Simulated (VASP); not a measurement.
Write the native input for VASP 6.6.1 that does the following.

```
Task                   : single point
Functional             : PBE
Potentials or basis    : VASP PAW PBE potentials, release 64 (S, Ta_pv)
Cutoff                 : 400 eV
k mesh                 : 12 × 12 × 1
Occupations            : gaussian, width 0.04 eV
Spin                   : no spin polarisation
Dipole correction      : yes
Further INCAR settings : ALGO = Normal; EDIFF = 1e-06; NBANDS = 18; NELMDL = -8
```

The structure of TaS2 lies in POSCAR:

```
TaS2
1.0
    3.2593666036      0.0000000000      0.0000000000
   -1.6296833018      2.8226942789      0.0000000000
    0.0000000000      0.0000000000     21.3200000000
S Ta
2 1
Direct
    0.6666666667      0.3333333333      0.3553284578
    0.6666666667      0.3333333333      0.5039094764
    0.3333333333      0.6666666667      0.4296891824
```

These files were run (other wordings do the same):

INCAR

```
SYSTEM = TaS2
ALGO = Normal ; DIPOL = 0.5 0.5 0.430
EDIFF = 1E-6 ; ENCUT = 400
GGA = PE ; GGA_COMPAT = .False.
IDIPOL = 3 ; ISIF = 2
ISMEAR = 0 ; LASPH = .True.
LCHARG = .False. ; LDIPOL = .True.
LREAL = .False. ; LWAVE = .False.
NBANDS = 18 ; NELM = 120
NELMDL = -8 ; PREC = Accurate
SIGMA = 0.04
```

KPOINTS

```
k-points
0
Gamma
  12 12 1
  0 0 0
```

Potentials or basis: VASP PAW PBE potentials, release 64 (S, Ta_pv).

The run is started by

```bash
$ cat potpaw_PBE.64/S/POTCAR potpaw_PBE.64/Ta_pv/POTCAR > POTCAR
$ mpirun -np 1 vasp_std > vasp.out
```

It gave:

| Property | Result |
| --- | --- |
| Largest force | 0.120 eV/Å |
| Band gap on the k mesh | zero (an odd number of electrons rules out a gap without spin polarisation) |

Caveat: spin-orbit coupling is left out, which moves the levels of the heavy elements; an odd number of electrons without spin polarisation forces a metal; a magnetic or distorted state may lie lower.

Run time: 67 s on 1 thread of Intel Xeon 8481C, on a shared host, peak memory 0.26 GiB.
